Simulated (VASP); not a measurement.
# AgI in VASP: further runs, part 2 of 2

VASP 6.6.1. The steps go on from the part before.

## Step 3: Single point, PBE

This run uses another cell than the first one, of 35.59 Å³/atom.

Input file INCAR:

```
SYSTEM = AgI
PREC = Accurate
ENCUT = 500
EDIFF = 1E-6
ISMEAR = -1
SIGMA = 0.02
LREAL = .FALSE.
LASPH = .TRUE.
NELM = 120
ALGO = Normal
ISIF = 2
LWAVE = .FALSE.
LCHARG = .FALSE.
GGA = PE
NBANDS = 26
GGA_COMPAT = .FALSE.
```

Input file KPOINTS:

```
regular mesh
0
G
  6 6 4
  0 0 0
```

Input file POSCAR:

```
AgI
1.0
    4.6508717568      0.0000000000      0.0000000000
   -2.3254358784      4.0277730911      0.0000000000
    0.0000000000      0.0000000000      7.5992967090
Ag I
2 2
Direct
    0.3333333333      0.6666666667      0.0000048562
    0.6666666667      0.3333333333      0.5000048562
    0.3333333333      0.6666666667      0.3749951438
    0.6666666667      0.3333333333      0.8749951438
```

Potentials or basis: VASP PAW PBE potentials, release 64 (Ag, I).

Command:

```console
$ cat potpaw_PBE.64/Ag/POTCAR potpaw_PBE.64/I/POTCAR > POTCAR
$ mpirun -np 1 vasp_std > vasp.out
```

OUTCAR:

```text
SYSTEM = AgI
   PREC = Accurate
   ENCUT = 500
   EDIFF = 1E-6
   ISMEAR = -1
   LREAL = .FALSE.
   LASPH = .TRUE.
   NELM = 120
   ISIF = 2
   GGA = PE

 ion  position               nearest neighbor table
   1  0.333  0.667  0.000-   4 2.85   4 2.85   4 2.85   3 2.85
   2  0.667  0.333  0.500-   3 2.85   3 2.85   3 2.85   4 2.85
   3  0.333  0.667  0.375-   2 2.85   2 2.85   2 2.85   1 2.85
   4  0.667  0.333  0.875-   1 2.85   1 2.85   1 2.85   2 2.85

  LATTYP: Found a hexagonal cell.
 ALAT       =     4.6508717568
 C/A-ratio  =     1.6339510325

  Lattice vectors:

 A1 = (   4.6508717568,   0.0000000000,   0.0000000000)
 A2 = (  -2.3254358784,   4.0277730911,   0.0000000000)
 A3 = (   0.0000000000,   0.0000000000,   7.5992967090)

Analysis of symmetry for initial positions (statically):
=====================================================================
 Subroutine PRICEL returns:
 Original cell was already a primitive cell.

 Routine SETGRP: Setting up the symmetry group for a
 hexagonal supercell.

 Subroutine GETGRP returns: Found 12 space group operations
 (whereof  6 operations were pure point group operations)
 out of a pool of 24 trial point group operations.

The static configuration has the point symmetry C_3v.
 The point group associated with its full space group is C_6v.

Analysis of symmetry for dynamics (positions and initial velocities):
=====================================================================
 Subroutine PRICEL returns:
 Original cell was already a primitive cell.

 Routine SETGRP: Setting up the symmetry group for a
 hexagonal supercell.

 Subroutine GETGRP returns: Found 12 space group operations
 (whereof  6 operations were pure point group operations)
 out of a pool of 24 trial point group operations.

The dynamic configuration has the point symmetry C_3v.
 The point group associated with its full space group is C_6v.

 Subroutine INISYM returns: Found 12 space group operations
 (whereof  6 operations are pure point group operations),
 and found     1 'primitive' translations

----------------------------------------------------------------------------------------

                                     Primitive cell

  volume of cell :     142.3550

  direct lattice vectors                    reciprocal lattice vectors
     4.650871757  0.000000000  0.000000000     0.215013454  0.124138075  0.000000000
    -2.325435878  4.027773091  0.000000000     0.000000000  0.248276151  0.000000000
     0.000000000  0.000000000  7.599296709     0.000000000  0.000000000  0.131591125

  length of vectors
     4.650871757  4.650871757  7.599296709     0.248276151  0.248276151  0.131591125

  position of ions in fractional coordinates (direct lattice)
     0.333333333  0.666666667  0.000004856
     0.666666667  0.333333333  0.500004856
     0.333333333  0.666666667  0.374995144
     0.666666667  0.333333333  0.874995144

  ion indices of the primitive-cell ions
   primitive index   ion index
                 1           1
                 2           2
                 3           3
                 4           4

----------------------------------------------------------------------------------------

 KPOINTS: regular mesh

Automatic generation of k-mesh.
 Grid dimensions read from file:
 generate k-points for:    6    6    4

 Generating k-lattice:

  Cartesian coordinates                     Fractional coordinates (reciprocal lattice)
     0.035835576  0.020689679  0.000000000     0.166666667  0.000000000  0.000000000
     0.000000000  0.041379358  0.000000000     0.000000000  0.166666667  0.000000000
     0.000000000  0.000000000  0.032897781     0.000000000  0.000000000  0.250000000

  Length of vectors
     0.041379358  0.041379358  0.032897781

  Shift w.r.t. Gamma in fractional coordinates (k-lattice)
     0.000000000  0.000000000  0.000000000

 Subroutine IBZKPT returns following result:
 ===========================================

 Found     21 irreducible k-points:

 Following reciprocal coordinates:
            Coordinates               Weight
  0.000000  0.000000  0.000000      1.000000
  0.166667  0.000000  0.000000      6.000000
  0.333333  0.000000  0.000000      6.000000
  0.500000  0.000000  0.000000      3.000000
  0.166667  0.166667  0.000000      6.000000
  0.333333  0.166667  0.000000     12.000000
[... 13 lines left out ...]
  0.333333  0.166667  0.500000     12.000000
  0.333333  0.333333  0.500000      2.000000
   k-points           NKPTS =     21   k-points in BZ     NKDIM =     21   number of bands    NBANDS=     26
   number of dos      NEDOS =    301   number of ions     NIONS =      4
   total plane-waves  NPLWV =  72576
   dimension x,y,z NGX =    36 NGY =   36 NGZ =   56
   dimension x,y,z NGXF=    72 NGYF=   72 NGZF=  112
   ions per type =               2   2
   NGX,Y,Z   is equivalent  to a cutoff of  12.87, 12.87, 12.25 a.u.
   NGXF,Y,Z  is equivalent  to a cutoff of  25.74, 25.74, 24.50 a.u.
 SYSTEM =  AgI
   PREC   = accura    normal or accurate (medium, high low for compatibility)
   ISTART =      0    job   : 0-new  1-cont  2-samecut
   ICHARG =      2    charge: 1-file 2-atom 10-const
   ISPIN  =      1    spin polarized calculation?
   LNONCOLLINEAR =      F non collinear calculations
   LSORBIT =      F    spin-orbit coupling
   LASPH  =      T    aspherical Exc in radial PAW
   ENCUT  =  500.0 eV  36.75 Ry    6.06 a.u.   8.48  8.48 13.86*2*pi/ulx,y,z
   NELM   =    120;   NELMIN=  2; NELMDL= -5     # of ELM steps
   EDIFF  = 0.1E-05   stopping-criterion for ELM
   LREAL  =      F    real-space projection
   EDIFFG = 0.1E-04   stopping-criterion for IOM
   NSW    =      0    number of steps for IOM
   IBRION =     -1    ionic relax: 0-MD 1-quasi-New 2-CG
   NFREE  =      0    steps in history (QN), initial steepest desc. (CG)
   ISIF   =      2    stress and relaxation
   ISYM   =      2    0-nonsym 1-usesym 2-fastsym
   POTIM  = 0.5000    time-step for ionic-motion
   TEBEG  =    0.0;   TEEND  =   0.0 temperature during run
   PSTRESS=    0.0 pullay stress
   NELECT =      36.0000    total number of electrons
   NUPDOWN=      -1.0000    fix difference up-down
   EMIN   =  10.00;   EMAX   =-10.00  energy-range for DOS
   EFERMI =   0.00;   METHOD = LEGACY
   ISMEAR =    -1;   SIGMA  =   0.02  broadening in eV -4-tet -1-fermi 0-gaus
   EFERMI_NEDOS =   21; number of points for ismear=-14 and -15
   IALGO  =     38    algorithm
   IMIX   =      4    mixing-type and parameters
     AMIX     =   0.40;   BMIX     =  1.00
     AMIX_MAG =   1.60;   BMIX_MAG =  1.00
  volume/ion in A,a.u.               =      35.59       240.16
  Fermi-wavevector in a.u.,A,eV,Ry     =   1.035265  1.956367 14.582357  1.071773
  Thomas-Fermi vector in A             =   2.169600
   LORBIT       =      0    0 simple, 1 ext, 2 COOP (PROOUT), +10 PAW based schemes
   GGA     = PE    functional components
   LHFCALC =     F    Hartree Fock is set to
   AEXX    =    0.0000 exact exchange contribution
   IVDW    =     0    specifies the selected vdW correction
   LEPSILON=     F    determine dielectric tensor
   LRPA    =     F    only Hartree local field effects (RPA)
 non-spin polarized calculation
  energy-cutoff  :      500.00
  volume of cell :      142.36
 maximum number of plane-waves:      3657
 NGX is ok and might be reduce to    36
   NGX = 17   NGY = 17   NGZ = 27

 number of electron      36.0000001 magnetization

 Free energy of the ion-electron system (eV)
  ---------------------------------------------------
  ext. energy  EPLUGINS =         0.00000000
  ---------------------------------------------------
  free energy    TOTEN  =        -9.57467910 eV

  energy without entropy =       -9.57467910  energy(sigma->0) =       -9.57467910

 E-fermi :   3.1259     XC(G=0):  -8.2491

 val. band max:        2.7107932718   @ k =   0.0000   0.0000   0.0000
 cond. band min:       4.0802809486   @ k =   0.0000   0.0000   0.0000
 fundamental gap:      1.3694876768
 Fermi energy:         3.1258787894

 k-point     1 :       0.0000    0.0000    0.0000
  band No.  band energies     occupation
      1      -9.8871      2.00000
      2      -9.6245      2.00000
      3      -1.2655      2.00000
      4      -1.2638      2.00000
      5      -1.2638      2.00000
      6      -1.1794      2.00000
[... 598 lines left out ...]
     25      10.9149      0.00000
     26      10.9149      0.00000

------------------------ aborting loop because EDIFF is reached ----------------------------------------

  FORCE on cell =-STRESS in cart. coord.  units (eV):
  Direction    XX          YY          ZZ          XY          YZ          ZX
  --------------------------------------------------------------------------------------
  -------------------------------------------------------------------------------------
  Total        0.5062138      0.5062138      0.5328668      0.0000000      0.0000000      0.0000000
  in kB        5.6973351      5.6973351      5.9973103      0.0000000      0.0000000      0.0000000
  external PRESSURE =       5.7973269 kB  Pullay stress =       0.0000000 kB

 VOLUME and BASIS-vectors are now :
 -----------------------------------------------------------------------------
  energy-cutoff  :      500.00
  volume of cell :      142.36
      direct lattice vectors                 reciprocal lattice vectors
     4.650871757  0.000000000  0.000000000     0.215013454  0.124138075  0.000000000
    -2.325435878  4.027773091  0.000000000     0.000000000  0.248276151  0.000000000
     0.000000000  0.000000000  7.599296709     0.000000000  0.000000000  0.131591125

 POSITION                                       TOTAL-FORCE (eV/Angst)
 -----------------------------------------------------------------------------------
     -0.00000      2.68518      0.00004         0.000000      0.000000     -0.000515
      2.32544      1.34259      3.79969        -0.000000     -0.000000     -0.000515
     -0.00000      2.68518      2.84970        -0.000000      0.000000      0.000515
      2.32544      1.34259      6.64935         0.000000     -0.000000      0.000515
 -----------------------------------------------------------------------------------
    total drift:                               -0.000000      0.000000      0.000665

  FREE ENERGIE OF THE ION-ELECTRON SYSTEM (eV)
  ---------------------------------------------------
  free  energy   TOTEN  =        -9.5746791034 eV

  energy  without entropy=       -9.5746791034  energy(sigma->0) =       -9.57467910
```

stdout:

```text
POSCAR found type information on POSCAR AgI
 POSCAR found :  2 types and       4 ions
 scaLAPACK will be used
 LDA part: xc-table for (Slater+PW92), standard interpolation
 POSCAR, INCAR and KPOINTS ok, starting setup
 FFT: planning ... GRIDC
 FFT: planning ... GRID_SOFT
 FFT: planning ... GRID
 WAVECAR not read
 entering main loop
```

Wall time 41 s (1 thread of Intel Xeon 6975P-C (Granite Rapids), shared host); peak memory 0.28 GiB.

Results:

* Free energy: -9.5747 eV
* Pressure: 0.6 GPa
* Band gap on the k mesh: 1.37 eV

Caveat: spin-orbit coupling is left out, which moves the levels of the heavy elements.

## Step 4: Single point, PBE (uniaxial z strain +0.5%)

Input file INCAR:

```
PREC = Accurate
ENCUT = 500
EDIFF = 1E-6
ISMEAR = -1
SIGMA = 0.02
LREAL = F
LASPH = T
NELM = 120
ALGO = Normal
ISIF = 2
LWAVE = F
LCHARG = F
GGA = PE
NBANDS = 26
GGA_COMPAT = F
```

Input file KPOINTS:

```
Automatic mesh
0
Gamma
  6 6 4
```

Input file POSCAR:

```
AgI
1.0
    4.6508717568      0.0000000000      0.0000000000
   -2.3254358784      4.0277730911      0.0000000000
    0.0000000000      0.0000000000      7.6372931925
Ag I
2 2
Direct
    0.3333333333      0.6666666667      0.0006839999
    0.6666666667      0.3333333333      0.5006839999
    0.3333333333      0.6666666667      0.3743160001
    0.6666666667      0.3333333333      0.8743160001
```

Command:

```console
$ cat potpaw_PBE.64/Ag/POTCAR potpaw_PBE.64/I/POTCAR > POTCAR
$ mpirun -np 1 vasp_std > vasp.out
```

It took 40 s on 1 thread of Intel Xeon 6975P-C (Granite Rapids), shared host; peak memory 0.28 GiB.

Results (log left out):

* Free energy: -9.5770 eV
* Pressure: 0.4 GPa
* Band gap on the k mesh: 1.37 eV

Levels at points of the mesh, in eV from the valence-band top:
```csv
k point,band 14,band 15,band 16,band 17,band 18,band 19,band 20,band 21,band 22,band 23
"(0.00, 0.00, 0.00)",-0.66,-0.66,-0.06,0.00,0.00,1.37,2.69,5.83,5.83,5.94
"(0.50, 0.00, 0.00)",-2.45,-2.05,-1.64,-0.96,-0.65,3.31,3.65,4.86,5.80,6.28
"(0.00, 0.00, 0.50)",-1.60,-0.34,-0.34,-0.34,-0.34,2.65,2.65,5.64,5.64,6.13
"(0.50, 0.00, 0.50)",-2.64,-1.16,-1.16,-1.14,-1.14,3.28,3.28,4.92,4.92,7.29
```

Caveat: the cell differs from its parent crystal (uniaxial z strain +0.5%); spin-orbit coupling is left out, which moves the levels of the heavy elements.

## Step 5: Single point, PBE (epitaxial xy strain +0.5%)

Input file INCAR:

```
ALGO = Normal ; EDIFF = 1E-6
ENCUT = 500 ; GGA = PE
GGA_COMPAT = False ; ISIF = 2
ISMEAR = -1 ; LASPH = True
LCHARG = False ; LREAL = False
LWAVE = False ; NBANDS = 26
NELM = 120 ; PREC = Accurate
SIGMA = 0.02
```

Input file KPOINTS:

```
k-points
0
Gamma
  6 6 4
```

Input file POSCAR:

```
AgI
1.0
    4.6741261156      0.0000000000      0.0000000000
   -2.3370630578      4.0479119566      0.0000000000
    0.0000000000      0.0000000000      7.5520425119
Ag I
2 2
Direct
    0.3333333333      0.6666666667     -0.0015743733
    0.6666666667      0.3333333333      0.4984256267
    0.3333333333      0.6666666667      0.3765743733
    0.6666666667      0.3333333333      0.8765743733
```

Command:

```console
$ cat potpaw_PBE.64/Ag/POTCAR potpaw_PBE.64/I/POTCAR > POTCAR
$ mpirun -np 1 vasp_std > vasp.out
```

Run time: 43 s. Hardware: 1 thread of Intel Xeon 6975P-C (Granite Rapids), shared host; peak memory 0.28 GiB.

The run converged. Its results:

```
Free energy            : -9.5757 eV
Pressure               : 0.5 GPa
Band gap on the k mesh : 1.38 eV
```

Stress tensor (GPa, compression positive):
```
0.40 0.00 0.00
0.00 0.40 0.00
0.00 0.00 0.62
```

Levels at points of the mesh, in eV from the valence-band top:
| k point | band 16 | band 17 | band 18 | band 19 | band 20 | band 21 |
| --- | --- | --- | --- | --- | --- | --- |
| (0.00, 0.00, 0.00) | -0.06 | 0.00 | 0.00 | 1.38 | 2.60 | 5.78 |
| (0.50, 0.00, 0.00) | -1.66 | -0.93 | -0.68 | 3.34 | 3.59 | 4.91 |
| (0.00, 0.00, 0.50) | -0.34 | -0.34 | -0.34 | 2.63 | 2.63 | 5.66 |
| (0.50, 0.00, 0.50) | -1.17 | -1.11 | -1.11 | 3.32 | 3.32 | 4.91 |

Caveat: the cell differs from its parent crystal (epitaxial xy strain +0.5%); spin-orbit coupling is left out, which moves the levels of the heavy elements.

## Step 6: Single point, PBE (strain +3.0%)

Input file INCAR:

```
  ALGO = Normal
  EDIFF = 1E-6
  ENCUT = 500
  GGA = PE
  GGA_COMPAT = F
  ISIF = 2
  ISMEAR = -1
  LASPH = T
  LCHARG = F
  LREAL = F
  LWAVE = F
  NBANDS = 26
  NELM = 120
  PREC = Accurate
  SIGMA = 0.02
```

KPOINTS is that of step 5.

Input file POSCAR:

```
AgI
1.0
    4.7903979095      0.0000000000      0.0000000000
   -2.3951989548      4.1486062839      0.0000000000
    0.0000000000      0.0000000000      7.8272756102
Ag I
2 2
Direct
    0.3333333333      0.6666666667      0.0000048562
    0.6666666667      0.3333333333      0.5000048562
    0.3333333333      0.6666666667      0.3749951438
    0.6666666667      0.3333333333      0.8749951438
```

Potentials or basis: VASP PAW PBE potentials, release 64 (Ag, I).

Command:

```console
$ cat potpaw_PBE.64/Ag/POTCAR potpaw_PBE.64/I/POTCAR > POTCAR
$ mpirun -np 1 vasp_std > vasp.out
```

Wall time 51 s (1 thread of Intel Xeon 6975P-C (Granite Rapids), shared host); peak memory 0.29 GiB.

Results (log left out):

| Quantity | Value |
| --- | --- |
| Free energy | -9.5314 eV |
| Pressure | -1.5 GPa |
| Largest force | 0.003 eV/Å |
| Band gap on the k mesh | 1.37 eV |

Forces in eV/Å, atoms in the order of the input:
```
Ag   0.000  0.000 -0.003
Ag   0.000  0.000 -0.003
I    0.000  0.000  0.003
I    0.000  0.000  0.003
```

Levels at points of the mesh, in eV from the valence-band top:
```
           k point  band 14  band 15  band 16  band 17  band 18  band 19  band 20  band 21  band 22  band 23
(0.00, 0.00, 0.00)    -0.56    -0.56    -0.05     0.00     0.00     1.37     2.70     5.94     5.94     6.10
(0.50, 0.00, 0.00)    -2.19    -1.76    -1.40    -0.80    -0.56     3.27     3.69     5.00     5.71     6.39
(0.00, 0.00, 0.50)    -1.42    -0.28    -0.28    -0.28    -0.28     2.60     2.60     5.66     5.66     6.21
(0.50, 0.00, 0.50)    -2.35    -0.98    -0.98    -0.98    -0.98     3.33     3.33     5.01     5.01     7.19
```

Caveat: the cell differs from its parent crystal (strain +3.0%); spin-orbit coupling is left out, which moves the levels of the heavy elements.

## Step 7: Summary

```csv
level,cell,cutoff (eV),smearing,gap on the mesh (eV),pressure (GPa)
r2SCAN,"a = 4.628, b = 4.645, c = 7.599 Å, angles 90.0, 90.0, 119.9°, 4 atoms, atomic positions A",550,gaussian 0.01 eV,1.82,0.0
PBE,"a = 4.651, b = 4.651, c = 7.599 Å, angles 90.0, 90.0, 120.0°, 4 atoms, atomic positions A",500,fermi-dirac 0.02 eV,1.37,0.6
PBE,"a = 4.651, b = 4.651, c = 7.637 Å, angles 90.0, 90.0, 120.0°, 4 atoms, atomic positions A",500,fermi-dirac 0.02 eV,1.37,0.4
PBE,"a = 4.674, b = 4.674, c = 7.552 Å, angles 90.0, 90.0, 120.0°, 4 atoms, atomic positions B",500,fermi-dirac 0.02 eV,1.38,0.5
PBE,"a = 4.790, b = 4.790, c = 7.827 Å, angles 90.0, 90.0, 120.0°, 4 atoms, atomic positions A",500,fermi-dirac 0.02 eV,1.37,-1.5
```

Alike in all rows: task single point; potentials or basis VASP PAW PBE potentials, release 64 (Ag, I); no spin polarisation; k mesh 6 × 6 × 4.

Caveats: spin-orbit coupling is left out, which moves the levels of the heavy elements; the PAW data sets were made with another functional, which shifts forces and pressure a little (at least some runs).

Absolute energies hang on the potentials; compare differences alone.
